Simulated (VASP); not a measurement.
Crystal: InSb.

```xyz
2
Lattice="0.0000 3.2795 3.2795 3.2795 0.0000 3.2795 3.2795 3.2795 0.0000" Properties=species:S:1:pos:R:3 pbc="T T T"
In    0.0000    0.0000    0.0000
Sb    1.6398    1.6398    1.6398
```

Base run:

- Program: VASP 6.6.1
- Functional: r2SCAN
- Potentials or basis: VASP PAW PBE potentials, release 64 (In_d, Sb)
- Cutoff: 550 eV
- k mesh: 6 × 6 × 6
- Occupations: fermi-dirac, width 0.02 eV
- Spin: no spin polarisation

Its results: band gap on the k mesh 0.01 eV; pressure 0.0 GPa.

Task: The run is repeated on the same cell with these changes: functional from r2SCAN to PBE; cutoff from 550 eV to 500 eV. What comes out?

Result: Band gap on the k mesh zero (filled and empty bands touch); pressure 1.4 GPa.

Caveats: semilocal functionals underestimate gaps, and a narrow one can read as zero; spin-orbit coupling is left out, which moves the levels of the heavy elements; the smearing spreads over this small gap (at least some runs); the PAW data sets were made with another functional, which shifts forces and pressure a little (at least some runs).

Wall times with 2 atoms in the input: PBE single point, 27 s on one MPI rank of Intel Xeon (Emerald Rapids); r2SCAN single point, 2.7 min on one MPI rank of Intel Xeon 8481C. Launch command: `mpirun -np 1 vasp_std > vasp.out`. This isn't a like-for-like benchmark. The hosts were shared with other jobs.
